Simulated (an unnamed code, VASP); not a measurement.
## C: VASP beside the unnamed code

Contents of INCAR:

```
SYSTEM = C
  ALGO = Normal
  EDIFF = 1E-7
  ENCUT = 520
  ISIF = 2
  ISMEAR = 0
  LASPH = .True.
  LCHARG = .False.
  LREAL = .False.
  LWAVE = .False.
  NBANDS = 11
  NELM = 100
  PREC = Accurate
  SIGMA = 0.05
```

File KPOINTS:

```
k-points
0
Gamma
  12 12 12
  0 0 0
```

POSCAR

```
C
1.0
    0.0000000000      1.8275720603      1.6421661991
    1.8275720603      0.0000000000      1.6421661991
    1.8275720603      1.8275720603      0.0000000000
C
2
Direct
    0.5000000000      0.5000000000      0.5000000000
    0.7500000000      0.7500000000      0.7500000000
```

Input for the unnamed code:

```yaml
crystal:
  lattice:
    - [0.0, 1.8275720603, 1.6421661991]
    - [1.8275720603, 0.0, 1.6421661991]
    - [1.8275720603, 1.8275720603, 0.0]
  atoms:
    - { symbol: C, position: [0.5, 0.5, 0.5] }
    - { symbol: C, position: [0.75, 0.75, 0.75] }
basis:
  ecutwfc: 520.0
kpoints:
  mp_grid: { grid: [12, 12, 12] }
hamiltonian:
  xc: lda
  pseudopotentials: { kind: paw, paw: { folder: soft_1 } }
scf:
  occupations: { method: gaussian, width: 0.05 }
output:
  forces: true
  stress: true
  eigenvalues: true
```

Change from the starting cell: strain +e along x and -e along y +0.0000, strain +e along z and -e/2 along x and y -0.0700.

Alike in both runs: task single point; functional LDA; k mesh 12 × 12 × 12; occupations gaussian, width 0.05 eV; no spin polarisation.

```csv
,VASP,unnamed code
version,VASP 6.6.1,unnamed code
potentials or method,"VASP PAW LDA potentials, release 64 (C), cutoff 520 eV","scalar-relativistic, plane waves, PAW"
valence electrons in the cell,8,8
```

```csv
,VASP,unnamed code,unnamed code less VASP
gap on the k mesh at the Fermi level (eV),1.55,1.56,+0.012
least direct gap on the mesh (eV),3.90,3.89,-0.002
pressure (GPa),3.6,1.9,-1.70
"traceless stress, the component that is largest in VASP (GPa)",60.66,60.78,+0.119
```

LDA's correlation is that of Perdew and Zunger in VASP and of Perdew and Wang (1992) in the unnamed code.

Cost of the runs:

- unnamed code: 1.1 s of wall time on 1 thread of an Arm Neoverse V2, started by `dft run input.yaml --threads 1 --pin off --max-ram 2048MiB --backend cpu --events-out ev --progress --plain --runs-dir out`.

Each time is that of a single run on a shared host, so it is rough. A time includes anything else that the run computed. The unnamed code was a development build.
